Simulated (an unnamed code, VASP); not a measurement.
**Be2C: VASP beside the unnamed code**

INCAR

```
SYSTEM = Be2C
  PREC = Accurate
  ENCUT = 600
  EDIFF = 1E-6
  ISMEAR = 0
  SIGMA = 0.05
  LREAL = .FALSE.
  LASPH = .TRUE.
  NELM = 120
  ALGO = Normal
  ISIF = 2
  LWAVE = .FALSE.
  LCHARG = .FALSE.
  GGA = CA
  NBANDS = 11
  GGA_COMPAT = .FALSE.
```

File KPOINTS:

```
regular mesh
0
G
  10 10 10
  0 0 0
```

Contents of POSCAR:

```
Be2C
1.0
    0.0000000000      2.1050607107      2.1050607107
    2.1050607107      0.0000000000      2.1050607107
    2.1050607107      2.1050607107      0.0000000000
Be C
2 1
Direct
    0.2500000000      0.2500000000      0.2500000000
    0.7500000000      0.7500000000      0.7500000000
    0.0000000000      0.0000000000      0.0000000000
```

Input for the unnamed code:

```yaml
crystal:
  lattice:
    - [0.0, 2.1050607107, 2.1050607107]
    - [2.1050607107, 0.0, 2.1050607107]
    - [2.1050607107, 2.1050607107, 0.0]
  atoms:
    - { symbol: Be, position: [0.25, 0.25, 0.25] }
    - { symbol: Be, position: [0.75, 0.75, 0.75] }
    - { symbol: C, position: [0.0, 0.0, 0.0] }
basis:
  ecutwfc: 420
  ecutrho_ratio: 4
kpoints:
  mp_grid: { grid: [10, 10, 10] }
hamiltonian:
  xc: lda
scf:
  occupations: { method: gaussian, width: 0.05 }
output:
  forces: true
  stress: true
  eigenvalues: true
```

Alike in both runs: task single point; functional LDA; k mesh 10 × 10 × 10; occupations gaussian, width 0.05 eV; no spin polarisation.

|  | VASP | unnamed code |
| --- | --- | --- |
| version | VASP 6.6.1 | unnamed code |
| potentials or method | VASP PAW LDA potentials, release 64 (Be, C) | scalar-relativistic, plane waves, PAW |
| plane-wave cutoff (eV) | 600 | 420 |
| valence electrons in the cell | 8 | 8 |

|  | VASP | unnamed code | unnamed code less VASP |
| --- | --- | --- | --- |
| gap on the k mesh at the Fermi level (eV) | 1.22 | 1.23 | +0.008 |
| least direct gap on the mesh (eV) | 4.18 | 4.18 | +0.005 |
| pressure (GPa) | 10.1 | 9.6 | -0.55 |

LDA's correlation is that of Perdew and Zunger in VASP and of Perdew and Wang (1992) in the unnamed code.

Cost of the runs:

|  | VASP | unnamed code |
| --- | --- | --- |
| wall time | not given | 0.34 s |
| run on | 1 core | 4 threads |
| processor | Intel Xeon 8259CL | Arm Neoverse V1 |
| launch command | `mpirun -np 1 vasp_std > vasp.out` | `dft run input.yaml --threads 4 --pin off --max-ram 8192MiB --backend cpu --events-out ev --progress --plain --runs-dir out` |

Each run was timed once on a shared host, so it is rough. A time includes anything else that the run computed. The unnamed code was a development build.
